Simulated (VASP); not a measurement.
# RaSe (F-43m) in VASP: notebook, part 2 of 2

VASP 6.6.1.

### 3 Single point, PBE (52.28 Å³/atom)

This run uses another cell than the first one, of 52.28 Å³/atom.

INCAR

```
PREC = Accurate
ENCUT = 500
EDIFF = 1E-6
ISMEAR = 0
SIGMA = 0.05
LREAL = False
LASPH = True
NELM = 120
ALGO = Normal
ISIF = 2
LWAVE = False
LCHARG = False
GGA = PE
NBANDS = 15
GGA_COMPAT = False
```

KPOINTS

```
regular mesh
0
Gamma
  6 6 6
```

POSCAR

```
RaSe
1.0
    0.0000000000      3.7391470489      3.7391470489
    3.7391470489      0.0000000000      3.7391470489
    3.7391470489      3.7391470489      0.0000000000
Ra Se
1 1
Direct
    0.0000000000      0.0000000000      0.0000000000
    0.2500000000      0.2500000000      0.2500000000
```

Potentials or basis: VASP PAW PBE potentials, release 64 (Ra_sv, Se).

Launch:

```sh
$ cat potpaw_PBE.64/Ra_sv/POTCAR potpaw_PBE.64/Se/POTCAR > POTCAR
$ mpirun -np 1 vasp_std > vasp.out
```

OUTCAR:

```text
PREC = Accurate
   ENCUT = 500
   EDIFF = 1E-6
   ISMEAR = 0
   LREAL = False
   LASPH = True
   NELM = 120
   ISIF = 2
   GGA = PE

 ion  position               nearest neighbor table
   1  0.000  0.000  0.000-   2 3.24   2 3.24   2 3.24   2 3.24
   2  0.250  0.250  0.250-   1 3.24   1 3.24   1 3.24   1 3.24

  LATTYP: Found a face centered cubic cell.
 ALAT       =     7.4782940978

  Lattice vectors:

 A1 = (   0.0000000000,   3.7391470489,   3.7391470489)
 A2 = (   3.7391470489,   0.0000000000,   3.7391470489)
 A3 = (   3.7391470489,   3.7391470489,   0.0000000000)

Analysis of symmetry for initial positions (statically):
=====================================================================
 Subroutine PRICEL returns:
 Original cell was already a primitive cell.

 Routine SETGRP: Setting up the symmetry group for a
 face centered cubic supercell.

 Subroutine GETGRP returns: Found 24 space group operations
 (whereof 24 operations were pure point group operations)
 out of a pool of 48 trial point group operations.

The static configuration has the point symmetry T_d .

Analysis of symmetry for dynamics (positions and initial velocities):
=====================================================================
 Subroutine PRICEL returns:
 Original cell was already a primitive cell.

 Routine SETGRP: Setting up the symmetry group for a
 face centered cubic supercell.

 Subroutine GETGRP returns: Found 24 space group operations
 (whereof 24 operations were pure point group operations)
 out of a pool of 48 trial point group operations.

The dynamic configuration has the point symmetry T_d .

 Subroutine INISYM returns: Found 24 space group operations
 (whereof 24 operations are pure point group operations),
 and found     1 'primitive' translations

----------------------------------------------------------------------------------------

                                     Primitive cell

  volume of cell :     104.5557

  direct lattice vectors                    reciprocal lattice vectors
     0.000000000  3.739147049  3.739147049    -0.133720336  0.133720336  0.133720336
     3.739147049  0.000000000  3.739147049     0.133720336 -0.133720336  0.133720336
     3.739147049  3.739147049  0.000000000     0.133720336  0.133720336 -0.133720336

  length of vectors
     5.287952468  5.287952468  5.287952468     0.231610416  0.231610416  0.231610416

  position of ions in fractional coordinates (direct lattice)
     0.000000000  0.000000000  0.000000000
     0.250000000  0.250000000  0.250000000

  ion indices of the primitive-cell ions
   primitive index   ion index
                 1           1
                 2           2

----------------------------------------------------------------------------------------

 KPOINTS: regular mesh

Automatic generation of k-mesh.
 Grid dimensions read from file:
 generate k-points for:    6    6    6

 Generating k-lattice:

  Cartesian coordinates                     Fractional coordinates (reciprocal lattice)
    -0.022286723  0.022286723  0.022286723     0.166666667  0.000000000  0.000000000
     0.022286723 -0.022286723  0.022286723     0.000000000  0.166666667  0.000000000
     0.022286723  0.022286723 -0.022286723     0.000000000  0.000000000  0.166666667

  Length of vectors
     0.038601736  0.038601736  0.038601736

  Shift w.r.t. Gamma in fractional coordinates (k-lattice)
     0.000000000  0.000000000  0.000000000

 Subroutine IBZKPT returns following result:
 ===========================================

 Found     16 irreducible k-points:

 Following reciprocal coordinates:
            Coordinates               Weight
  0.000000  0.000000  0.000000      1.000000
  0.166667  0.000000  0.000000      8.000000
  0.333333  0.000000  0.000000      8.000000
  0.500000  0.000000  0.000000      4.000000
  0.166667  0.166667  0.000000      6.000000
  0.333333  0.166667  0.000000     24.000000
[... 8 lines left out ...]
 -0.333333  0.333333  0.166667     24.000000
 -0.333333  0.500000  0.166667     12.000000
   k-points           NKPTS =     16   k-points in BZ     NKDIM =     16   number of bands    NBANDS=     15
   number of dos      NEDOS =    301   number of ions     NIONS =      2
   total plane-waves  NPLWV =  64000
   dimension x,y,z NGX =    40 NGY =   40 NGZ =   40
   dimension x,y,z NGXF=    80 NGYF=   80 NGZF=   80
   ions per type =               1   1
   NGX,Y,Z   is equivalent  to a cutoff of  12.58, 12.58, 12.58 a.u.
   NGXF,Y,Z  is equivalent  to a cutoff of  25.15, 25.15, 25.15 a.u.
 SYSTEM =  unknown system
   PREC   = accura    normal or accurate (medium, high low for compatibility)
   ISTART =      0    job   : 0-new  1-cont  2-samecut
   ICHARG =      2    charge: 1-file 2-atom 10-const
   ISPIN  =      1    spin polarized calculation?
   LNONCOLLINEAR =      F non collinear calculations
   LSORBIT =      F    spin-orbit coupling
   LASPH  =      T    aspherical Exc in radial PAW
   ENCUT  =  500.0 eV  36.75 Ry    6.06 a.u.   9.64  9.64  9.64*2*pi/ulx,y,z
   NELM   =    120;   NELMIN=  2; NELMDL= -5     # of ELM steps
   EDIFF  = 0.1E-05   stopping-criterion for ELM
   LREAL  =      F    real-space projection
   EDIFFG = 0.1E-04   stopping-criterion for IOM
   NSW    =      0    number of steps for IOM
   IBRION =     -1    ionic relax: 0-MD 1-quasi-New 2-CG
   NFREE  =      0    steps in history (QN), initial steepest desc. (CG)
   ISIF   =      2    stress and relaxation
   ISYM   =      2    0-nonsym 1-usesym 2-fastsym
   POTIM  = 0.5000    time-step for ionic-motion
   TEBEG  =    0.0;   TEEND  =   0.0 temperature during run
   PSTRESS=    0.0 pullay stress
   NELECT =      16.0000    total number of electrons
   NUPDOWN=      -1.0000    fix difference up-down
   EMIN   =  10.00;   EMAX   =-10.00  energy-range for DOS
[... 5 lines left out ...]
     AMIX     =   0.40;   BMIX     =  1.00
     AMIX_MAG =   1.60;   BMIX_MAG =  1.00
  volume/ion in A,a.u.               =      52.28       352.79
  Fermi-wavevector in a.u.,A,eV,Ry     =   0.875653  1.654745 10.432526  0.766769
  Thomas-Fermi vector in A             =   1.995354
   LORBIT       =      0    0 simple, 1 ext, 2 COOP (PROOUT), +10 PAW based schemes
   GGA     = PE    functional components
   LHFCALC =     F    Hartree Fock is set to
   AEXX    =    0.0000 exact exchange contribution
   IVDW    =     0    specifies the selected vdW correction
   LEPSILON=     F    determine dielectric tensor
   LRPA    =     F    only Hartree local field effects (RPA)
 non-spin polarized calculation
 Gauss-broadening in eV      SIGMA  =   0.05
  energy-cutoff  :      500.00
  volume of cell :      104.56
 maximum number of plane-waves:      2685
 NGX is ok and might be reduce to    40
   NGX = 19   NGY = 19   NGZ = 19

 number of electron      15.9999999 magnetization

 Free energy of the ion-electron system (eV)
  ---------------------------------------------------
  ext. energy  EPLUGINS =         0.00000000
  ---------------------------------------------------
  free energy    TOTEN  =        -8.22418531 eV

  energy without entropy =       -8.22418531  energy(sigma->0) =       -8.22418531

 E-fermi :   0.5471     XC(G=0):  -7.0453

 val. band max:        0.3061387370   @ k =  -0.3333   0.5000   0.1667
 cond. band min:       2.3047180875   @ k =   0.0000   0.0000   0.0000
 fundamental gap:      1.9985793506
 Fermi energy:         0.5470806265

 k-point     1 :       0.0000    0.0000    0.0000
  band No.  band energies     occupation
      1     -28.0946      2.00000
      2     -10.0878      2.00000
      3      -9.8504      2.00000
      4      -9.8504      2.00000
      5      -9.8504      2.00000
      6      -0.3426      2.00000
      7      -0.3426      2.00000
      8      -0.3426      2.00000
      9       2.3047      0.00000
     10       5.3154      0.00000
     11       5.3154      0.00000
     12       6.7694      0.00000
     13       6.7694      0.00000
     14       6.7694      0.00000
     15       9.5526      0.00000
[... 253 lines left out ...]
 k-point    16 :      -0.3333    0.5000    0.1667
  band No.  band energies     occupation
      1     -28.0875      2.00000
      2     -11.0300      2.00000
      3      -9.9808      2.00000
      4      -9.9499      2.00000
      5      -8.7248      2.00000
      6      -0.6632      2.00000
      7       0.0128      2.00000
      8       0.3061      2.00000
      9       3.6044      0.00000
     10       4.5208      0.00000
     11       6.1208      0.00000
     12       6.3875      0.00000
     13       7.4189      0.00000
     14       7.5183      0.00000
     15       7.8995      0.00000

------------------------ aborting loop because EDIFF is reached ----------------------------------------

  FORCE on cell =-STRESS in cart. coord.  units (eV):
  Direction    XX          YY          ZZ          XY          YZ          ZX
  --------------------------------------------------------------------------------------
  -------------------------------------------------------------------------------------
  Total        0.3068235      0.3068235      0.3068235      0.0000000      0.0000000      0.0000000
  in kB        4.7016643      4.7016643      4.7016643      0.0000000      0.0000000      0.0000000
  external PRESSURE =       4.7016643 kB  Pullay stress =       0.0000000 kB

 VOLUME and BASIS-vectors are now :
 -----------------------------------------------------------------------------
  energy-cutoff  :      500.00
  volume of cell :      104.56
      direct lattice vectors                 reciprocal lattice vectors
     0.000000000  3.739147049  3.739147049    -0.133720336  0.133720336  0.133720336
     3.739147049  0.000000000  3.739147049     0.133720336 -0.133720336  0.133720336
     3.739147049  3.739147049  0.000000000     0.133720336  0.133720336 -0.133720336

 POSITION                                       TOTAL-FORCE (eV/Angst)
 -----------------------------------------------------------------------------------
      0.00000      0.00000      0.00000        -0.000000     -0.000000     -0.000000
      1.86957      1.86957      1.86957         0.000000      0.000000      0.000000
 -----------------------------------------------------------------------------------
    total drift:                                0.000000      0.000000      0.000000

  FREE ENERGIE OF THE ION-ELECTRON SYSTEM (eV)
  ---------------------------------------------------
  free  energy   TOTEN  =        -8.2241853141 eV

  energy  without entropy=       -8.2241853141  energy(sigma->0) =       -8.22418531
```

Run time: 39 s. Hardware: 1 thread of Intel Xeon Platinum 8259CL at 2.50GHz (Skylake/Cascade Lake), shared host; peak memory 0.26 GiB.

What came out:

| Property | Result |
| --- | --- |
| Free energy | -8.2242 eV |
| Pressure | 0.5 GPa |
| Band gap on the k mesh | 2.00 eV (least direct gap 2.65 eV) |

Levels at points of the mesh, in eV from the valence-band top:
| k point | band 4 | band 5 | band 6 | band 7 | band 8 | band 9 | band 10 | band 11 | band 12 | band 13 |
| --- | --- | --- | --- | --- | --- | --- | --- | --- | --- | --- |
| (0.00, 0.00, 0.00) | -10.16 | -10.16 | -0.65 | -0.65 | -0.65 | 2.00 | 5.01 | 5.01 | 6.46 | 6.46 |
| (0.50, 0.00, 0.00) | -10.20 | -9.28 | -0.72 | -0.40 | -0.40 | 4.13 | 4.55 | 5.08 | 5.08 | 6.21 |
| (0.50, 0.50, 0.00) | -10.25 | -9.05 | -1.20 | 0.00 | 0.00 | 3.31 | 4.26 | 6.16 | 6.16 | 6.37 |

Caveat: spin-orbit coupling is left out, which moves the levels of the heavy elements. A k mesh can miss the band edges.

### 4 Single point, PBE (54.41 Å³/atom)

This run uses another cell than the first one, of 54.41 Å³/atom.

INCAR

```
ALGO = Normal ; EDIFF = 1E-6
ENCUT = 500 ; GGA = PE
GGA_COMPAT = False ; ISIF = 2
ISMEAR = 0 ; LASPH = True
LCHARG = False ; LREAL = False
LWAVE = False ; NBANDS = 15
NELM = 120 ; PREC = Accurate
SIGMA = 0.05
```

KPOINTS

```
k-points
0
Gamma
  6 6 6
```

POSCAR

```
RaSe
1.0
    0.0000000000      3.7893429319      3.7893429319
    3.7893429319      0.0000000000      3.7893429319
    3.7893429319      3.7893429319      0.0000000000
Ra Se
1 1
Direct
    0.0000000000      0.0000000000      0.0000000000
    0.2500000000      0.2500000000      0.2500000000
```

Launch:

```sh
$ cat potpaw_PBE.64/Ra_sv/POTCAR potpaw_PBE.64/Se/POTCAR > POTCAR
$ mpirun -np 1 vasp_std > vasp.out
```

Wall time 34 s (1 thread of Intel Xeon Platinum 8259CL at 2.50GHz (Skylake/Cascade Lake), shared host); peak memory 0.26 GiB.

Results (log left out):

* Free energy: -8.2248 eV
* Pressure: -0.4 GPa
* Band gap on the k mesh: 1.96 eV (least direct gap 2.54 eV)

Levels at points of the mesh, in eV from the valence-band top:
```csv
k point,band 5,band 6,band 7,band 8,band 9,band 10,band 11,band 12
"(0.00, 0.00, 0.00)",-10.25,-0.58,-0.58,-0.58,1.96,4.96,4.96,6.38
"(0.50, 0.00, 0.00)",-9.37,-0.69,-0.36,-0.36,4.08,4.49,5.02,5.02
"(0.50, 0.50, 0.00)",-9.17,-1.12,0.00,0.00,3.30,4.23,6.07,6.07
```

Caveat: spin-orbit coupling is left out, which moves the levels of the heavy elements.

### 5 Single point, PBE

This run uses another cell than the first one, of 53.34 Å³/atom.

INCAR

```
SYSTEM = RaSe
ALGO = Normal
EDIFF = 1E-6
ENCUT = 500
GGA = PE
GGA_COMPAT = .False.
ISIF = 2
ISMEAR = 0
LASPH = .True.
LCHARG = .False.
LREAL = .False.
LWAVE = .False.
NBANDS = 15
NELM = 120
PREC = Accurate
SIGMA = 0.05
```

KPOINTS

```
k-points
0
Gamma
  6 6 6
  0 0 0
```

POSCAR

```
RaSe
1.0
    0.0000000000      3.7644123224      3.7644123224
    3.7644123224      0.0000000000      3.7644123224
    3.7644123224      3.7644123224      0.0000000000
Ra Se
1 1
Direct
    0.0000000000      0.0000000000      0.0000000000
    0.2500000000      0.2500000000      0.2500000000
```

Potentials or basis: VASP PAW PBE potentials, release 64 (Ra_sv, Se).

Launch:

```sh
$ cat potpaw_PBE.64/Ra_sv/POTCAR potpaw_PBE.64/Se/POTCAR > POTCAR
$ mpirun -np 1 vasp_std > vasp.out
```

OUTCAR:

```text
SYSTEM = RaSe
   EDIFF = 1E-6
   ENCUT = 500
   GGA = PE
   ISIF = 2
   ISMEAR = 0
   LASPH = .True.
   LREAL = .False.
   NELM = 120
   PREC = Accurate

 ion  position               nearest neighbor table
   1  0.000  0.000  0.000-
   2  0.250  0.250  0.250-

  LATTYP: Found a face centered cubic cell.
 ALAT       =     7.5288246448

  Lattice vectors:

 A1 = (   0.0000000000,   3.7644123224,   3.7644123224)
 A2 = (   3.7644123224,   0.0000000000,   3.7644123224)
 A3 = (   3.7644123224,   3.7644123224,   0.0000000000)

Analysis of symmetry for initial positions (statically):
=====================================================================
 Subroutine PRICEL returns:
 Original cell was already a primitive cell.

 Routine SETGRP: Setting up the symmetry group for a
 face centered cubic supercell.

 Subroutine GETGRP returns: Found 24 space group operations
 (whereof 24 operations were pure point group operations)
 out of a pool of 48 trial point group operations.

The static configuration has the point symmetry T_d .

Analysis of symmetry for dynamics (positions and initial velocities):
[... 161 lines left out ...]
      3      -9.9851      2.00000
      4      -9.9851      2.00000
      5      -9.9851      2.00000
      6      -0.3978      2.00000
      7      -0.3978      2.00000
      8      -0.3978      2.00000
      9       2.1974      0.00000
     10       5.2015      0.00000
     11       5.2015      0.00000
     12       6.6380      0.00000
     13       6.6380      0.00000
     14       6.6380      0.00000
[... 257 lines left out ...]
      2     -11.0808      2.00000
      3     -10.1050      2.00000
      4     -10.0763      2.00000
      5      -8.8755      2.00000
      6      -0.7191      2.00000
      7      -0.0660      2.00000
      8       0.2165      2.00000
      9       3.5142      0.00000
     10       4.4178      0.00000
     11       5.9834      0.00000
     12       6.2521      0.00000
     13       7.2149      0.00000
     14       7.3395      0.00000
     15       7.7044      0.00000

------------------------ aborting loop because EDIFF is reached ----------------------------------------

  FORCE on cell =-STRESS in cart. coord.  units (eV):
  Direction    XX          YY          ZZ          XY          YZ          ZX
  --------------------------------------------------------------------------------------
  -------------------------------------------------------------------------------------
  Total        0.0049967      0.0049967      0.0049967     -0.0000000      0.0000000      0.0000000
  in kB        0.0750367      0.0750367      0.0750367     -0.0000000      0.0000000      0.0000000
  external PRESSURE =       0.0750367 kB  Pullay stress =       0.0000000 kB

 VOLUME and BASIS-vectors are now :
 -----------------------------------------------------------------------------
  energy-cutoff  :      500.00
  volume of cell :      106.69
      direct lattice vectors                 reciprocal lattice vectors
     0.000000000  3.764412322  3.764412322    -0.132822857  0.132822857  0.132822857
     3.764412322  0.000000000  3.764412322     0.132822857 -0.132822857  0.132822857
     3.764412322  3.764412322  0.000000000     0.132822857  0.132822857 -0.132822857

 POSITION                                       TOTAL-FORCE (eV/Angst)
 -----------------------------------------------------------------------------------
      0.00000      0.00000      0.00000        -0.000000     -0.000000     -0.000000
      1.88221      1.88221      1.88221         0.000000      0.000000      0.000000
 -----------------------------------------------------------------------------------
    total drift:                                0.000000      0.000000      0.000000

  FREE ENERGIE OF THE ION-ELECTRON SYSTEM (eV)
  ---------------------------------------------------
  free  energy   TOTEN  =        -8.2274108794 eV

  energy  without entropy=       -8.2274108794  energy(sigma->0) =       -8.22741088
```

stdout:

```text
POSCAR found type information on POSCAR RaSe
 POSCAR found :  2 types and       2 ions
 scaLAPACK will be used
 LDA part: xc-table for (Slater+PW92), standard interpolation
 POSCAR, INCAR and KPOINTS ok, starting setup
 FFT: planning ... GRIDC
 FFT: planning ... GRID_SOFT
 FFT: planning ... GRID
 WAVECAR not read
 entering main loop
```

It took 38 s on 1 thread of Intel Xeon Platinum 8259CL at 2.50GHz (Skylake/Cascade Lake), shared host; peak memory 0.26 GiB.

What came out:

```yaml
Free_energy: -8.2274 eV
Pressure: 0.0 GPa
Band_gap_on_the_k_mesh: 1.98 eV (least direct gap 2.60 eV)
```

Caveat: spin-orbit coupling is left out, which moves the levels of the heavy elements.

### 6 Overview

```tsv
cell	gap on the mesh (eV)	pressure (GPa)
a = 5.224 Å, angles 60.0°, 2 atoms	2.03	1.4
a = 5.288 Å, angles 60.0°, 2 atoms	2.00	0.5
a = 5.359 Å, angles 60.0°, 2 atoms	1.96	-0.4
a = 5.324 Å, angles 60.0°, 2 atoms	1.98	0.0
```

Alike in all rows: task single point; level PBE; potentials or basis VASP PAW PBE potentials, release 64 (Ra_sv, Se); no spin polarisation; k mesh 6 × 6 × 6; cutoff (eV) 500; smearing gaussian 0.05 eV.

Caveats: spin-orbit coupling is left out, which moves the levels of the heavy elements.

Total energies depend on the potentials used, so only differences within one code and one set of settings carry meaning.
